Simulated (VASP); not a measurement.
# TaBiO (P4/nmm) in VASP: single point with PBE

Aim: the single point of TaBiO with PBE.

Everything below comes from runs of VASP 6.6.1. Logs are shortened: lines on timing, memory, paths and dates and some standing lists are left out, and cuts for length are marked.

**1. The cell of the first run**

The structure is tetragonal, space group P4/nmm (No. 129). The conventional cell has a = 4.097 Å, b = 4.097 Å, c = 5.931 Å, α = 90.00°, β = 90.00°, γ = 90.00°. Ta (site symmetry -4m2) has 4 Bi at 2.65 Å and 4 Ta at 2.90 Å and 2 O at 2.97 Å within 3.5 Å. Bi (site symmetry 4mm) has 4 O at 2.42 Å and 4 Ta at 2.65 Å within 3.2 Å. O (site symmetry -4m2) has 4 Bi at 2.42 Å and 4 O at 2.90 Å and 2 Ta at 2.97 Å within 3.2 Å.

The cell was generated, and may not be a known phase.

**2. Single point, PBE, collinear spin**

Input file INCAR:

```
SYSTEM = TaBiO
  PREC = Accurate
  ENCUT = 600
  EDIFF = 1E-6
  ISMEAR = 0
  SIGMA = 0.1
  LREAL = .False.
  LASPH = .True.
  NELM = 200
  ALGO = Normal
  ISIF = 2
  LWAVE = .False.
  LCHARG = .False.
  ISPIN = 2
  MAGMOM = 1 1 0 0 0 0
  LORBIT = 11
  LMAXMIX = 4
  GGA = PE
  NBANDS = 45
  GGA_COMPAT = .False.
```

Input file KPOINTS:

```
Automatic mesh
0
Gamma
  4 4 4
  0 0 0
```

Input file POSCAR:

```
TaBiO
1.0
    4.0971771200      0.0000000000      0.0000000000
    0.0000000000      4.0971771200      0.0000000000
    0.0000000000      0.0000000000      5.9306971700
Ta Bi O
2 2 2
Direct
    0.5000000000      0.5000000000      0.0000000000
    0.0000000000      0.0000000000      0.0000000000
    0.0000000000      0.5000000000      0.7164773000
    0.5000000000      0.0000000000      0.2835227000
    0.5000000000      0.5000000000      0.5000000000
    0.0000000000      0.0000000000      0.5000000000
```

Potentials or basis: VASP PAW PBE potentials, release 64 (Ta_pv, Bi_d, O).

Started as:

```
$ cat potpaw_PBE.64/Ta_pv/POTCAR potpaw_PBE.64/Bi_d/POTCAR potpaw_PBE.64/O/POTCAR > POTCAR
$ mpirun -np 1 vasp_std > vasp.out
```

OUTCAR:

```text
SYSTEM = TaBiO
   PREC = Accurate
   ENCUT = 600
   EDIFF = 1E-6
   ISMEAR = 0
   LREAL = .False.
   LASPH = .True.
   NELM = 200
   ISIF = 2
   ISPIN = 2
   LORBIT = 11
   GGA = PE

 ion  position               nearest neighbor table
   1  0.500  0.500  0.000-   3 2.65   4 2.65   4 2.65   3 2.65   2 2.90   2 2.90   2 2.90   2 2.90

   2  0.000  0.000  0.000-   3 2.65   4 2.65   3 2.65   4 2.65   1 2.90   1 2.90   1 2.90   1 2.90

   3  0.000  0.500  0.716-   5 2.42   6 2.42   6 2.42   5 2.42   2 2.65   1 2.65   1 2.65   2 2.65
                             4 3.87   4 3.87   4 3.87   4 3.87
   4  0.500  0.000  0.284-   5 2.42   6 2.42   5 2.42   6 2.42   1 2.65   1 2.65   2 2.65   2 2.65
                             3 3.87   3 3.87   3 3.87   3 3.87
   5  0.500  0.500  0.500-   3 2.42   4 2.42   4 2.42   3 2.42
   6  0.000  0.000  0.500-   3 2.42   4 2.42   3 2.42   4 2.42

  LATTYP: Found a simple tetragonal cell.
 ALAT       =     4.0971771200
 C/A-ratio  =     1.4475081248

  Lattice vectors:

 A1 = (   4.0971771200,   0.0000000000,   0.0000000000)
 A2 = (   0.0000000000,   4.0971771200,   0.0000000000)
 A3 = (   0.0000000000,   0.0000000000,   5.9306971700)

Analysis of symmetry for initial positions (statically):
=====================================================================
 Subroutine PRICEL returns:
 Original cell was already a primitive cell.

 Routine SETGRP: Setting up the symmetry group for a
 simple tetragonal supercell.

 Subroutine GETGRP returns: Found 16 space group operations
 (whereof  8 operations were pure point group operations)
 out of a pool of 16 trial point group operations.

The static configuration has the point symmetry D_2d.
 The point group associated with its full space group is D_4h.

Analysis of symmetry for dynamics (positions and initial velocities):
=====================================================================
 Subroutine PRICEL returns:
 Original cell was already a primitive cell.

 Routine SETGRP: Setting up the symmetry group for a
 simple tetragonal supercell.

 Subroutine GETGRP returns: Found 16 space group operations
 (whereof  8 operations were pure point group operations)
 out of a pool of 16 trial point group operations.

The dynamic configuration has the point symmetry D_2d.
 The point group associated with its full space group is D_4h.

Analysis of structural, dynamic, and magnetic symmetry:
=====================================================================
 Subroutine PRICEL returns:
 Original cell was already a primitive cell.

 Routine SETGRP: Setting up the symmetry group for a
 simple tetragonal supercell.

 Subroutine GETGRP returns: Found 16 space group operations
 (whereof  8 operations were pure point group operations)
 out of a pool of 16 trial point group operations.

The overall configuration has the point symmetry D_2d.
 The point group associated with its full space group is D_4h.

 Subroutine INISYM returns: Found 16 space group operations
 (whereof  8 operations are pure point group operations),
 and found     1 'primitive' translations

----------------------------------------------------------------------------------------

                                     Primitive cell

  volume of cell :      99.5578

  direct lattice vectors                    reciprocal lattice vectors
     4.097177120  0.000000000  0.000000000     0.244070483  0.000000000  0.000000000
     0.000000000  4.097177120  0.000000000     0.000000000  0.244070483  0.000000000
     0.000000000  0.000000000  5.930697170     0.000000000  0.000000000  0.168614241

  length of vectors
     4.097177120  4.097177120  5.930697170     0.244070483  0.244070483  0.168614241

  position of ions in fractional coordinates (direct lattice)
     0.500000000  0.500000000  0.000000000
     0.000000000  0.000000000  0.000000000
     0.000000000  0.500000000  0.716477300
     0.500000000  0.000000000  0.283522700
     0.500000000  0.500000000  0.500000000
     0.000000000  0.000000000  0.500000000

  ion indices of the primitive-cell ions
   primitive index   ion index
                 1           1
                 2           2
                 3           3
                 4           4
[... 49 lines left out ...]
   k-points           NKPTS =     18   k-points in BZ     NKDIM =     18   number of bands    NBANDS=     45
   number of dos      NEDOS =    301   number of ions     NIONS =      6
   total plane-waves  NPLWV =  62208
   dimension x,y,z NGX =    36 NGY =   36 NGZ =   48
   dimension x,y,z NGXF=    72 NGYF=   72 NGZF=   96
   ions per type =               2   2   2
   NGX,Y,Z   is equivalent  to a cutoff of  14.61, 14.61, 13.46 a.u.
   NGXF,Y,Z  is equivalent  to a cutoff of  29.21, 29.21, 26.91 a.u.
 SYSTEM =  TaBiO
   PREC   = accura    normal or accurate (medium, high low for compatibility)
   ISTART =      0    job   : 0-new  1-cont  2-samecut
   ICHARG =      2    charge: 1-file 2-atom 10-const
   ISPIN  =      2    spin polarized calculation?
   LNONCOLLINEAR =      F non collinear calculations
   LSORBIT =      F    spin-orbit coupling
   LASPH  =      T    aspherical Exc in radial PAW
   ENCUT  =  600.0 eV  44.10 Ry    6.64 a.u.   8.18  8.18 11.85*2*pi/ulx,y,z
   NELM   =    200;   NELMIN=  2; NELMDL= -5     # of ELM steps
   EDIFF  = 0.1E-05   stopping-criterion for ELM
   LREAL  =      F    real-space projection
   EDIFFG = 0.1E-04   stopping-criterion for IOM
   NSW    =      0    number of steps for IOM
   IBRION =     -1    ionic relax: 0-MD 1-quasi-New 2-CG
   NFREE  =      0    steps in history (QN), initial steepest desc. (CG)
   ISIF   =      2    stress and relaxation
   ISYM   =      2    0-nonsym 1-usesym 2-fastsym
   POTIM  = 0.5000    time-step for ionic-motion
   TEBEG  =    0.0;   TEEND  =   0.0 temperature during run
   PSTRESS=    0.0 pullay stress
   NELECT =      64.0000    total number of electrons
   NUPDOWN=      -1.0000    fix difference up-down
   EMIN   =  10.00;   EMAX   =-10.00  energy-range for DOS
   EFERMI =   0.00;   METHOD = LEGACY
   ISMEAR =     0;   SIGMA  =   0.10  broadening in eV -4-tet -1-fermi 0-gaus
   EFERMI_NEDOS =   21; number of points for ismear=-14 and -15
   IALGO  =     38    algorithm
   IMIX   =      4    mixing-type and parameters
     AMIX     =   0.40;   BMIX     =  1.00
     AMIX_MAG =   1.60;   BMIX_MAG =  1.00
  volume/ion in A,a.u.               =      16.59       111.97
  Fermi-wavevector in a.u.,A,eV,Ry     =   1.412895  2.669984 27.160916  1.996271
  Thomas-Fermi vector in A             =   2.534596
   LORBIT       =     11    0 simple, 1 ext, 2 COOP (PROOUT), +10 PAW based schemes
   GGA     = PE    functional components
   LHFCALC =     F    Hartree Fock is set to
   AEXX    =    0.0000 exact exchange contribution
   IVDW    =     0    specifies the selected vdW correction
   LEPSILON=     F    determine dielectric tensor
   LRPA    =     F    only Hartree local field effects (RPA)
 spin polarized calculation
 Gauss-broadening in eV      SIGMA  =   0.10
  energy-cutoff  :      600.00
  volume of cell :       99.56
 maximum number of plane-waves:      3352
 NGX is ok and might be reduce to    36
   NGX = 17   NGY = 17   NGZ = 23

 number of electron      63.9999996 magnetization      -0.0034784

 number of electron      63.9999996 magnetization       0.0005057

 Free energy of the ion-electron system (eV)
  ---------------------------------------------------
  ext. energy  EPLUGINS =         0.00000000
  ---------------------------------------------------
  free energy    TOTEN  =       -36.20024572 eV

  energy without entropy =      -36.18276128  energy(sigma->0) =      -36.19150350

 E-fermi :   7.9134     XC(G=0): -11.7547

 val. band max:        7.8854170212   @ k =   0.5000   0.0000   0.0000
 cond. band min:       7.9544329228   @ k =   0.5000   0.0000   0.2500
 fundamental gap:      0.0690159016
 Fermi energy:         7.9133765402

 spin component 1

 k-point     1 :       0.0000    0.0000    0.0000
  band No.  band energies     occupation
      1     -26.7116      1.00000
      2     -26.6589      1.00000
      3     -26.6589      1.00000
      4     -26.5342      1.00000
      5     -25.9915      1.00000
      6     -25.9915      1.00000
[... 835 lines left out ...]
     43      16.0205      0.00000
     44      16.0205      0.00000
 Fermi energy:         7.9133765402

 spin component 2

 k-point     1 :       0.0000    0.0000    0.0000
  band No.  band energies     occupation
      1     -26.7115      1.00000
      2     -26.6588      1.00000
      3     -26.6588      1.00000
      4     -26.5342      1.00000
      5     -25.9914      1.00000
      6     -25.9914      1.00000
[... 835 lines left out ...]
     43      16.0206      0.00000
     44      16.0206      0.00000
 [bands above 44 left out]

------------------------ aborting loop because EDIFF is reached ----------------------------------------

  FORCE on cell =-STRESS in cart. coord.  units (eV):
  Direction    XX          YY          ZZ          XY          YZ          ZX
  --------------------------------------------------------------------------------------
  -------------------------------------------------------------------------------------
  Total       17.4444382     17.4444382     22.1203531      0.0000000      0.0000000      0.0000000
  in kB      280.7322744    280.7322744    355.9814859      0.0000000      0.0000000      0.0000000
  external PRESSURE =     305.8153449 kB  Pullay stress =       0.0000000 kB

 VOLUME and BASIS-vectors are now :
 -----------------------------------------------------------------------------
  energy-cutoff  :      600.00
  volume of cell :       99.56
      direct lattice vectors                 reciprocal lattice vectors
     4.097177120  0.000000000  0.000000000     0.244070483  0.000000000  0.000000000
     0.000000000  4.097177120  0.000000000     0.000000000  0.244070483  0.000000000
     0.000000000  0.000000000  5.930697170     0.000000000  0.000000000  0.168614241

 POSITION                                       TOTAL-FORCE (eV/Angst)
 -----------------------------------------------------------------------------------
      2.04859      2.04859      0.00000        -0.000000      0.000000      0.000000
      0.00000      0.00000      0.00000         0.000000     -0.000000      0.000000
      0.00000      2.04859      4.24921        -0.000000      0.000000     -5.482968
      2.04859      0.00000      1.68149         0.000000      0.000000      5.482968
      2.04859      2.04859      2.96535        -0.000000      0.000000      0.000000
      0.00000      0.00000      2.96535        -0.000000     -0.000000      0.000000
 -----------------------------------------------------------------------------------
    total drift:                                0.000000      0.000000      0.000000

  FREE ENERGIE OF THE ION-ELECTRON SYSTEM (eV)
  ---------------------------------------------------
  free  energy   TOTEN  =       -36.2002457184 eV

  energy  without entropy=      -36.1827612823  energy(sigma->0) =      -36.19150350

 total charge

# of ion       s       p       d       tot
------------------------------------------
    1        0.373   6.155   2.581   9.109
    2        0.373   6.155   2.581   9.109
    3        1.460   1.506  10.083  13.048
    4        1.460   1.506  10.083  13.048
    5        1.617   3.279   0.000   4.895
    6        1.617   3.279   0.000   4.895
--------------------------------------------------
tot          6.898  21.879  25.328  54.105

 magnetization (x)

# of ion       s       p       d       tot
------------------------------------------
    1        0.000   0.000   0.000   0.000
    2        0.000   0.000   0.000   0.000
    3        0.000   0.000   0.000   0.000
    4        0.000   0.000   0.000   0.000
    5        0.000   0.000   0.000   0.000
    6        0.000   0.000   0.000   0.000
--------------------------------------------------
tot          0.000   0.000   0.000   0.000
```

It took 5.8 min on 1 thread of Oxide Virtual Turin-like, shared host; peak memory 0.34 GiB.

What came out:

```yaml
Free_energy: -36.2002 eV
Pressure: 30.6 GPa
Largest_force: 5.483 eV/Å
Band_gap_on_the_k_mesh: zero (filled and empty bands overlap)
Net_moment: 0.00 μB per cell
Valence_electrons_inside_the_program's_atomic_spheres: Ta 9.11; Bi 13.05; O 4.89
```

Forces on the atoms (eV/Å):
```
Ta   0.000  0.000  0.000
Ta   0.000  0.000  0.000
Bi   0.000  0.000 -5.483
Bi   0.000  0.000  5.483
O    0.000  0.000  0.000
O    0.000  0.000  0.000
```

Levels at points of the mesh, in eV from the Fermi level:
Spin up:
| k point | band 30 | band 31 | band 32 | band 33 | band 34 | band 35 |
| --- | --- | --- | --- | --- | --- | --- |
| (0.00, 0.00, 0.00) | -2.08 | -1.18 | 0.87 | 0.98 | 0.98 | 1.08 |
| (0.50, 0.00, 0.00) | -1.10 | -0.84 | -0.84 | -0.03 | -0.03 | 0.81 |
| (0.50, 0.50, 0.00) | -0.86 | -0.82 | -0.82 | 0.74 | 0.74 | 2.28 |
| (0.00, 0.00, 0.50) | -1.47 | -1.47 | 0.21 | 0.21 | 0.87 | 2.22 |
| (0.50, 0.00, 0.50) | -0.92 | 0.13 | 0.13 | 0.19 | 0.19 | 1.08 |
| (0.50, 0.50, 0.50) | -1.18 | -0.64 | -0.64 | 1.22 | 1.22 | 1.90 |
Spin down:
```csv
k point,band 29,band 30,band 31,band 32,band 33,band 34,band 35,band 36
"(0.00, 0.00, 0.00)",-2.08,-2.08,-1.18,0.87,0.98,0.98,1.08,1.35
"(0.50, 0.00, 0.00)",-1.10,-1.10,-0.84,-0.84,-0.03,-0.03,0.81,0.81
"(0.50, 0.50, 0.00)",-0.86,-0.86,-0.82,-0.82,0.74,0.74,2.28,2.28
"(0.00, 0.00, 0.50)",-1.79,-1.47,-1.47,0.21,0.21,0.87,2.22,2.50
"(0.50, 0.00, 0.50)",-0.92,-0.92,0.13,0.13,0.19,0.19,1.08,1.08
"(0.50, 0.50, 0.50)",-1.18,-1.18,-0.64,-0.64,1.22,1.22,1.90,1.90
```

Caveat: the k points lie up to 0.38 Å⁻¹ apart, too coarse for converged energies and pressures of a metal; spin-orbit coupling is left out, which moves the levels of the heavy elements; forces of over 1 eV/Å act on the atoms, so gaps and moduli don't describe the material at rest.

The gap in the log of VASP goes by the Fermi energy; the results here count the filled bands.